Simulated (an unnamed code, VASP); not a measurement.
# MgO: VASP beside the unnamed code

File POSCAR:

```
MgO
1.0
    0.0000000000      2.1870500000      2.1870500000
    2.1870500000      0.0000000000      2.1870500000
    2.1870500000      2.1870500000      0.0000000000
Mg O
1 1
Direct
    0.0000000000      0.0000000000      0.0000000000
    0.5000000000      0.5000000000      0.5000000000
```

Contents of INCAR.step1:

```
SYSTEM = MgO
  PREC = Accurate
  ENCUT = 920
  ISMEAR = -1
  SIGMA = 5E-4
  LREAL = .FALSE.
  LASPH = .TRUE.
  NELM = 120
  NBANDS = 15
  GGA = PE
  ALGO = Normal
  EDIFF = 1E-5
  LWAVE = .TRUE.
  LCHARG = .FALSE.
  GGA_COMPAT = .FALSE.
```

File INCAR.step2:

```
SYSTEM = MgO
  PREC = Accurate
  ENCUT = 920
  EDIFF = 1E-6
  ISMEAR = -1
  SIGMA = 5E-4
  LREAL = .FALSE.
  LASPH = .TRUE.
  NELM = 120
  ALGO = Normal
  ISIF = 2
  LWAVE = .FALSE.
  LCHARG = .FALSE.
  METAGGA = R2SCAN
  LMIXTAU = .TRUE.
  NBANDS = 15
  ISTART = 1
  GGA_COMPAT = .FALSE.
```

The input KPOINTS:

```
regular mesh
0
G
  8 8 8
  0 0 0
```

Input for the unnamed code:

```yaml
crystal:
  lattice:
    - [0.0, 2.18705, 2.18705]
    - [2.18705, 0.0, 2.18705]
    - [2.18705, 2.18705, 0.0]
  atoms:
    - { symbol: Mg, position: [0.0, 0.0, 0.0] }
    - { symbol: O, position: [0.5, 0.5, 0.5] }
hamiltonian:
  xc: r2scan
  pseudopotentials: { kind: paw }
basis:
  ecutwfc: 500
kpoints:
  mp_grid: { grid: [8, 8, 8] }
scf:
  occupations: { method: fermi_dirac, width: 0.0005 }
  lower_state_search: "off"
  algorithm: density_mixing
  max_iter: 100
  mixing: {}
output:
  forces: true
  stress: true
```

Alike in both runs: task single point; functional r2SCAN; k mesh 8 × 8 × 8; occupations fermi-dirac, width 0.0005 eV; no spin polarisation.

|  | VASP | unnamed code |
| --- | --- | --- |
| version | VASP 6.6.1 | unnamed code |
| potentials or method | VASP PAW PBE potentials, release 64 (Mg_sv, O) | PAW, plane waves, scalar-relativistic |
| plane-wave cutoff (eV) | 920 | 500 |
| valence electrons in the cell | 16 | 16 |

|  | VASP | unnamed code | unnamed code less VASP |
| --- | --- | --- | --- |
| pressure (GPa) | -15.2 | -15.5 | -0.36 |

VASP's potentials were made for PBE, not for r2SCAN.

Cost of the runs:

- unnamed code: 0.9 s of wall time on 2 threads of an Arm Neoverse V2, started by `dft run input.yaml --threads 2 --pin off --max-ram 5120MiB --backend cpu --events-out ev --progress --plain --runs-dir out`.

Each time is that of a single run on a shared host, so it is rough. A time includes anything else that the run computed. The unnamed code was a development build.
